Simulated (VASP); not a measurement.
Set up this calculation in VASP 6.6.1, as the native input.

| Quantity | Value |
| --- | --- |
| Task | single point |
| Functional | LDA |
| Potentials or basis | VASP PAW LDA potentials, release 64 (Zn, S) |
| Cutoff | 520 eV |
| k mesh | 6 × 4 × 2 |
| Occupations | gaussian, width 0.05 eV |
| Spin | no spin polarisation |
| Dipole correction | no |
| Further INCAR settings | LREAL = Auto; ALGO = Normal; EDIFF = 1e-07; NBANDS = 86 |

The structure of ZnS lies in POSCAR:

```
ZnS
1.0
    3.7418546051      0.0000000000      0.0000000000
    0.0000000000      6.4810822906      0.0000000000
    0.0000000000      0.0000000000     12.2586683531
Zn S
8 8
Direct
    0.0000000000      0.0000000000      0.0001903828
    0.5000000000      0.5000000000      0.0001903828
    0.5000000000      0.5000000000      0.5001903828
    0.0000000000      0.0000000000      0.5001903828
    1.0000000000      0.3333333333      0.2500608066
    0.5000000000      0.8333333333      0.2500608066
    0.5000000000      0.1666666667      0.7500608066
    1.0000000000      0.6666666667      0.7500608066
    0.5000000000      0.5000000000      0.1871892179
    0.0000000000      0.0000000000      0.1871892179
    0.5000000000      0.5000000000      0.6871892179
    0.0000000000      0.0000000000      0.6871892179
    1.0000000000      0.3333333333      0.4375595927
    0.5000000000      0.8333333333      0.4375595927
    0.5000000000      0.1666666667      0.9375595927
    1.0000000000      0.6666666667      0.9375595927
```

These files were run (other wordings do the same):

INCAR

```
  ALGO = Normal
  EDIFF = 1E-7
  ENCUT = 520
  ISIF = 2
  ISMEAR = 0
  LASPH = T
  LCHARG = T
  LELF = T
  LREAL = Auto
  LVHAR = T
  LWAVE = F
  NBANDS = 86
  NELM = 60
  PREC = Accurate
  SIGMA = 0.05
```

KPOINTS

```
k-points
0
Gamma
  6 4 2
```

Potentials or basis: VASP PAW LDA potentials, release 64 (Zn, S).

Command:

```console
$ cat potpaw_LDA.64/Zn/POTCAR potpaw_LDA.64/S/POTCAR > POTCAR
$ mpirun -np 1 vasp_std > vasp.out
```

Results of the run:

- Pressure: 0.3 GPa
- Largest force: 0.005 eV/Å
- Band gap on the k mesh: 2.19 eV

Wall time 25 min on 1 thread of Intel(R) Xeon(R) Processor (Emerald Rapids), on a shared host, peak memory 0.52 GiB.
